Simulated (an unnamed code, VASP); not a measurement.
## Two plane-wave programs on Ni

```xyz
3
Lattice="3.7216 0.0000 0.0000 -1.8608 3.2230 0.0000 0.0000 0.0000 2.2508" Properties=species:S:1:pos:R:3 pbc="T T T"
Ni    1.8608    3.2230    2.2508
Ni    0.0000    2.1487    1.1254
Ni    1.8608    1.0743    1.1254
```

Alike in both runs: task single point; functional LDA; k mesh 11 × 11 × 15; occupations fermi-dirac, width 0.05 eV; collinear spin.

```csv
,VASP,unnamed code
version,VASP 6.6.1,unnamed code
potentials or method,"VASP PAW LDA potentials, release 64 (Ni), cutoff 520 eV","plane waves (420 eV) with PAW, scalar-relativistic"
valence electrons in the cell,30,54
```

The unnamed code gave:

- net moment per atom (μB): 0.46
- size of the moment on the site where the two differ most (μB): 0.47

Problem. Which values does VASP return?

Solution. net moment per atom (μB): 0.43; size of the moment on the site where the two differ most (μB): 0.42.

LDA's correlation is that of Perdew and Zunger in VASP and of Perdew and Wang (1992) in the unnamed code. Site moments also hang on the region over which each program counts them. VASP's potentials hold 30 valence electrons a cell and the unnamed code's 54, so a difference there can come from the potentials and not from the codes.
